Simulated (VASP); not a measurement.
# NiGe (P4/mmm) in VASP: single point with PBE

Aim: the single point of NiGe with PBE.

All numbers are computed with VASP 6.6.1; they aren't measurements. Logs are shortened: lines on timing, memory, paths and dates and some standing lists are left out, and cuts for length are marked.

## (1) The cell of the first run

The structure is tetragonal, space group P4/mmm (No. 123). The conventional cell has a = 2.756 Å, b = 2.756 Å, c = 3.613 Å, α = 90.00°, β = 90.00°, γ = 90.00°. Within 3.7 Å of Ni (site symmetry 4/mmm) lie 8 Ge at 2.66 Å and 6 Ni at 2.76 to 3.61 Å. Within 3.7 Å of Ge (site symmetry 4/mmm) lie 8 Ni at 2.66 Å and 6 Ge at 2.76 to 3.61 Å.

## (2) Single point, PBE, collinear spin, ferromagnetic start

The input, INCAR:

```
SYSTEM = NiGe
ALGO = Normal
EDIFF = 1E-6
ENCUT = 600
GGA = PE
GGA_COMPAT = .FALSE.
ISIF = 2
ISMEAR = 0
ISPIN = 2
LASPH = .TRUE.
LCHARG = .FALSE.
LMAXMIX = 4
LORBIT = 11
LREAL = .FALSE.
LWAVE = .FALSE.
MAGMOM = 2 0
NBANDS = 23
NELM = 200
PREC = Accurate
SIGMA = 0.1
```

The input, KPOINTS:

```
k-points
0
G
  6 6 6
  0 0 0
```

The input, POSCAR:

```
NiGe
1.0
    2.7561760212      0.0000000000      0.0000000000
    0.0000000000      2.7561760212      0.0000000000
    0.0000000000      0.0000000000      3.6125592849
Ni Ge
1 1
Direct
    0.5000000000      0.5000000000      0.5000000000
    0.0000000000      0.0000000000      0.0000000000
```

Potentials or basis: VASP PAW PBE potentials, release 64 (Ni, Ge_d).

Started as:

```
$ cat potpaw_PBE.64/Ni/POTCAR potpaw_PBE.64/Ge_d/POTCAR > POTCAR
$ mpirun -np 1 vasp_std > vasp.out
```

OUTCAR:

```text
SYSTEM = NiGe
   EDIFF = 1E-6
   ENCUT = 600
   GGA = PE
   ISIF = 2
   ISMEAR = 0
   ISPIN = 2
   LASPH = .TRUE.
   LORBIT = 11
   LREAL = .FALSE.
   NELM = 200
   PREC = Accurate

 ion  position               nearest neighbor table
   1  0.500  0.500  0.500-   2 2.66   2 2.66   2 2.66   2 2.66   2 2.66   2 2.66   2 2.66   2 2.66

   2  0.000  0.000  0.000-   1 2.66   1 2.66   1 2.66   1 2.66   1 2.66   1 2.66   1 2.66   1 2.66

  LATTYP: Found a simple tetragonal cell.
 ALAT       =     2.7561760212
 C/A-ratio  =     1.3107142857

  Lattice vectors:

 A1 = (   2.7561760212,   0.0000000000,   0.0000000000)
 A2 = (   0.0000000000,   2.7561760212,   0.0000000000)
 A3 = (   0.0000000000,   0.0000000000,   3.6125592849)

Analysis of symmetry for initial positions (statically):
=====================================================================
 Subroutine PRICEL returns:
 Original cell was already a primitive cell.

 Routine SETGRP: Setting up the symmetry group for a
 simple tetragonal supercell.

 Subroutine GETGRP returns: Found 16 space group operations
 (whereof 16 operations were pure point group operations)
 out of a pool of 16 trial point group operations.

The static configuration has the point symmetry D_4h.

Analysis of symmetry for dynamics (positions and initial velocities):
=====================================================================
 Subroutine PRICEL returns:
 Original cell was already a primitive cell.

 Routine SETGRP: Setting up the symmetry group for a
 simple tetragonal supercell.

 Subroutine GETGRP returns: Found 16 space group operations
 (whereof 16 operations were pure point group operations)
 out of a pool of 16 trial point group operations.

The dynamic configuration has the point symmetry D_4h.

Analysis of structural, dynamic, and magnetic symmetry:
=====================================================================
 Subroutine PRICEL returns:
 Original cell was already a primitive cell.

 Routine SETGRP: Setting up the symmetry group for a
 simple tetragonal supercell.

 Subroutine GETGRP returns: Found 16 space group operations
 (whereof 16 operations were pure point group operations)
 out of a pool of 16 trial point group operations.

The overall configuration has the point symmetry D_4h.

 Subroutine INISYM returns: Found 16 space group operations
 (whereof 16 operations are pure point group operations),
 and found     1 'primitive' translations

----------------------------------------------------------------------------------------

                                     Primitive cell

  volume of cell :      27.4428

  direct lattice vectors                    reciprocal lattice vectors
     2.756176021  0.000000000  0.000000000     0.362821530  0.000000000  0.000000000
     0.000000000  2.756176021  0.000000000     0.000000000  0.362821530  0.000000000
     0.000000000  0.000000000  3.612559285     0.000000000  0.000000000  0.276812066

  length of vectors
     2.756176021  2.756176021  3.612559285     0.362821530  0.362821530  0.276812066

  position of ions in fractional coordinates (direct lattice)
     0.500000000  0.500000000  0.500000000
     0.000000000  0.000000000  0.000000000

  ion indices of the primitive-cell ions
   primitive index   ion index
                 1           1
                 2           2

----------------------------------------------------------------------------------------

 KPOINTS: k-points

Automatic generation of k-mesh.
 Grid dimensions read from file:
 generate k-points for:    6    6    6

 Generating k-lattice:

  Cartesian coordinates                     Fractional coordinates (reciprocal lattice)
     0.060470255  0.000000000  0.000000000     0.166666667  0.000000000  0.000000000
     0.000000000  0.060470255  0.000000000     0.000000000  0.166666667  0.000000000
     0.000000000  0.000000000  0.046135344     0.000000000  0.000000000  0.166666667

  Length of vectors
     0.060470255  0.060470255  0.046135344

  Shift w.r.t. Gamma in fractional coordinates (k-lattice)
     0.000000000  0.000000000  0.000000000

 Subroutine IBZKPT returns following result:
 ===========================================

 Found     40 irreducible k-points:

 Following reciprocal coordinates:
            Coordinates               Weight
  0.000000  0.000000  0.000000      1.000000
  0.166667  0.000000  0.000000      4.000000
  0.333333  0.000000  0.000000      4.000000
  0.500000  0.000000  0.000000      2.000000
  0.166667  0.166667  0.000000      4.000000
  0.333333  0.166667  0.000000      8.000000
[... 16 lines left out ...]
  0.333333  0.000000  0.333333      8.000000
  0.500000  0.000000  0.333333      4.000000
 [... further k-points ...]
   k-points           NKPTS =     40   k-points in BZ     NKDIM =     40   number of bands    NBANDS=     23
   number of dos      NEDOS =    301   number of ions     NIONS =      2
   total plane-waves  NPLWV =  17280
   dimension x,y,z NGX =    24 NGY =   24 NGZ =   30
   dimension x,y,z NGXF=    48 NGYF=   48 NGZF=   60
   ions per type =               1   1
   NGX,Y,Z   is equivalent  to a cutoff of  14.48, 14.48, 13.81 a.u.
   NGXF,Y,Z  is equivalent  to a cutoff of  28.95, 28.95, 27.61 a.u.
 SYSTEM =  NiGe
   PREC   = accura    normal or accurate (medium, high low for compatibility)
   ISTART =      0    job   : 0-new  1-cont  2-samecut
   ICHARG =      2    charge: 1-file 2-atom 10-const
   ISPIN  =      2    spin polarized calculation?
   LNONCOLLINEAR =      F non collinear calculations
   LSORBIT =      F    spin-orbit coupling
   LASPH  =      T    aspherical Exc in radial PAW
   ENCUT  =  600.0 eV  44.10 Ry    6.64 a.u.   5.50  5.50  7.22*2*pi/ulx,y,z
   NELM   =    200;   NELMIN=  2; NELMDL= -5     # of ELM steps
   EDIFF  = 0.1E-05   stopping-criterion for ELM
   LREAL  =      F    real-space projection
   EDIFFG = 0.1E-04   stopping-criterion for IOM
   NSW    =      0    number of steps for IOM
   IBRION =     -1    ionic relax: 0-MD 1-quasi-New 2-CG
   NFREE  =      0    steps in history (QN), initial steepest desc. (CG)
   ISIF   =      2    stress and relaxation
   ISYM   =      2    0-nonsym 1-usesym 2-fastsym
   POTIM  = 0.5000    time-step for ionic-motion
   TEBEG  =    0.0;   TEEND  =   0.0 temperature during run
   PSTRESS=    0.0 pullay stress
   NELECT =      24.0000    total number of electrons
   NUPDOWN=      -1.0000    fix difference up-down
   EMIN   =  10.00;   EMAX   =-10.00  energy-range for DOS
   EFERMI =   0.00;   METHOD = LEGACY
   ISMEAR =     0;   SIGMA  =   0.10  broadening in eV -4-tet -1-fermi 0-gaus
   EFERMI_NEDOS =   21; number of points for ismear=-14 and -15
   IALGO  =     38    algorithm
   IMIX   =      4    mixing-type and parameters
     AMIX     =   0.40;   BMIX     =  1.00
     AMIX_MAG =   1.60;   BMIX_MAG =  1.00
  volume/ion in A,a.u.               =      13.72        92.60
  Fermi-wavevector in a.u.,A,eV,Ry     =   1.565557  2.958474 33.347464  2.450969
  Thomas-Fermi vector in A             =   2.668016
   LORBIT       =     11    0 simple, 1 ext, 2 COOP (PROOUT), +10 PAW based schemes
   GGA     = PE    functional components
   LHFCALC =     F    Hartree Fock is set to
   AEXX    =    0.0000 exact exchange contribution
   IVDW    =     0    specifies the selected vdW correction
   LEPSILON=     F    determine dielectric tensor
   LRPA    =     F    only Hartree local field effects (RPA)
 spin polarized calculation
 Gauss-broadening in eV      SIGMA  =   0.10
  energy-cutoff  :      600.00
  volume of cell :       27.44
 maximum number of plane-waves:       930
 NGX is ok and might be reduce to    24

 number of electron      24.0000017 magnetization      -0.0001613

 number of electron      24.0000017 magnetization       0.0002156

 Free energy of the ion-electron system (eV)
  ---------------------------------------------------
  ext. energy  EPLUGINS =         0.00000000
  ---------------------------------------------------
  free energy    TOTEN  =        -9.99925957 eV

  energy without entropy =       -9.99368481  energy(sigma->0) =       -9.99647219

 E-fermi :   8.8891     XC(G=0): -12.4821

 val. band max:        8.8743143619   @ k =   0.5000   0.5000   0.3333
 cond. band min:       8.9292098722   @ k =   0.3333   0.3333   0.1667
 fundamental gap:      0.0548955103
 Fermi energy:         8.8891326524

 spin component 1

 k-point     1 :       0.0000    0.0000    0.0000
  band No.  band energies     occupation
      1     -16.2227      1.00000
      2     -16.0924      1.00000
      3     -16.0147      1.00000
      4     -16.0114      1.00000
      5     -16.0114      1.00000
      6      -4.3083      1.00000
[... 15 lines left out ...]
     22      29.6189      0.00000
     23      29.6189      0.00000
[... 575 lines left out ...]
      1     -16.1408      1.00000
      2     -16.0894      1.00000
      3     -16.0722      1.00000
      4     -16.0071      1.00000
      5     -15.9722      1.00000
      6       0.1896      1.00000
[... 15 lines left out ...]
     22      28.2491      0.00000
     23      28.9122      0.00000

 [... further k-points ...]

 spin component 2

 k-point     1 :       0.0000    0.0000    0.0000
  band No.  band energies     occupation
      1     -16.2227      1.00000
      2     -16.0925      1.00000
      3     -16.0147      1.00000
      4     -16.0114      1.00000
      5     -16.0114      1.00000
      6      -4.3084      1.00000
[... 15 lines left out ...]
     22      29.6188      0.00000
     23      29.6188      0.00000
[... 575 lines left out ...]
      1     -16.1408      1.00000
      2     -16.0894      1.00000
      3     -16.0722      1.00000
      4     -16.0071      1.00000
      5     -15.9723      1.00000
      6       0.1895      1.00000
[... 15 lines left out ...]
     22      28.2490      0.00000
     23      28.9120      0.00000

 [... further k-points ...]
[... 5 lines left out ...]
  --------------------------------------------------------------------------------------
  -------------------------------------------------------------------------------------
  Total       -0.4315040     -0.4315040     -1.8000763      0.0000000      0.0000000      0.0000000
  in kB      -25.1922274    -25.1922274   -105.0927171      0.0000000      0.0000000      0.0000000
  external PRESSURE =     -51.8257240 kB  Pullay stress =       0.0000000 kB

 VOLUME and BASIS-vectors are now :
 -----------------------------------------------------------------------------
  energy-cutoff  :      600.00
  volume of cell :       27.44
      direct lattice vectors                 reciprocal lattice vectors
     2.756176021  0.000000000  0.000000000     0.362821530  0.000000000  0.000000000
     0.000000000  2.756176021  0.000000000     0.000000000  0.362821530  0.000000000
     0.000000000  0.000000000  3.612559285     0.000000000  0.000000000  0.276812066

 POSITION                                       TOTAL-FORCE (eV/Angst)
 -----------------------------------------------------------------------------------
      1.37809      1.37809      1.80628         0.000000      0.000000      0.000000
      0.00000      0.00000      0.00000         0.000000      0.000000      0.000000
 -----------------------------------------------------------------------------------
    total drift:                                0.000000      0.000000     -0.000000

  FREE ENERGIE OF THE ION-ELECTRON SYSTEM (eV)
  ---------------------------------------------------
  free  energy   TOTEN  =        -9.9992595723 eV

  energy  without entropy=       -9.9936848094  energy(sigma->0) =       -9.99647219

 total charge

# of ion       s       p       d       tot
------------------------------------------
    1        0.390   0.371   8.453   9.213
    2        1.137   1.091  10.074  12.302
--------------------------------------------------
tot          1.527   1.462  18.527  21.516

 magnetization (x)

# of ion       s       p       d       tot
------------------------------------------
    1       -0.000  -0.000   0.000  -0.000
    2       -0.000  -0.000  -0.000  -0.000
--------------------------------------------------
tot         -0.000  -0.000   0.000  -0.000
```

It used 43 s of CPU time on 1 thread of Intel(R) Xeon(R) Processor (Emerald Rapids) (shared host).

What came out:

| Property | Result |
| --- | --- |
| Free energy | -9.9993 eV |
| Pressure | -5.2 GPa |
| Band gap on the k mesh | zero (filled and empty bands overlap) |
| Net moment | 0.00 μB per cell |
| Valence electrons inside the program's atomic spheres | Ni 9.21; Ge 12.30 |

Stress tensor (GPa, compression positive):
```
 -2.52   0.00   0.00
  0.00  -2.52   0.00
  0.00   0.00 -10.51
```

Levels at points of the mesh, in eV from the Fermi level:
Spin up:
| k point | band 10 | band 11 | band 12 | band 13 | band 14 | band 15 |
| --- | --- | --- | --- | --- | --- | --- |
| (0.00, 0.00, 0.00) | -1.36 | -1.36 | -0.91 | 3.24 | 5.40 | 5.40 |
| (0.50, 0.00, 0.00) | -1.59 | -1.27 | -0.25 | 4.36 | 5.34 | 5.74 |
| (0.50, 0.50, 0.00) | -2.19 | -2.19 | -0.48 | -0.25 | 2.86 | 4.76 |
| (0.00, 0.00, 0.50) | -1.68 | -1.68 | -0.91 | 7.50 | 7.50 | 10.03 |
| (0.50, 0.00, 0.50) | -1.48 | -1.38 | -1.37 | -0.44 | 1.31 | 9.36 |
| (0.50, 0.50, 0.50) | -1.25 | -0.47 | 1.32 | 1.32 | 2.49 | 2.79 |
Spin down:
| k point | band 8 | band 9 | band 10 | band 11 | band 12 | band 13 | band 14 | band 15 | band 16 | band 17 |
| --- | --- | --- | --- | --- | --- | --- | --- | --- | --- | --- |
| (0.00, 0.00, 0.00) | -2.64 | -1.81 | -1.36 | -1.36 | -0.91 | 3.24 | 5.40 | 5.40 | 10.09 | 11.46 |
| (0.50, 0.00, 0.00) | -3.25 | -2.39 | -1.59 | -1.27 | -0.25 | 4.36 | 5.34 | 5.74 | 8.15 | 9.35 |
| (0.50, 0.50, 0.00) | -3.45 | -2.37 | -2.19 | -2.19 | -0.48 | -0.25 | 2.86 | 4.76 | 9.30 | 9.30 |
| (0.00, 0.00, 0.50) | -2.56 | -1.73 | -1.68 | -1.68 | -0.91 | 7.50 | 7.50 | 10.03 | 11.79 | 12.42 |
| (0.50, 0.00, 0.50) | -3.74 | -2.98 | -1.48 | -1.38 | -1.37 | -0.44 | 1.31 | 9.36 | 14.85 | 14.89 |
| (0.50, 0.50, 0.50) | -3.97 | -3.66 | -1.25 | -0.47 | 1.32 | 1.32 | 2.49 | 2.79 | 2.79 | 3.84 |

Caveat: the k points lie up to 0.38 Å⁻¹ apart, too coarse for converged energies and pressures of a metal; the moments typed at the start vanished in this run.

The gap in the log of VASP goes by the Fermi energy; the results here count the filled bands.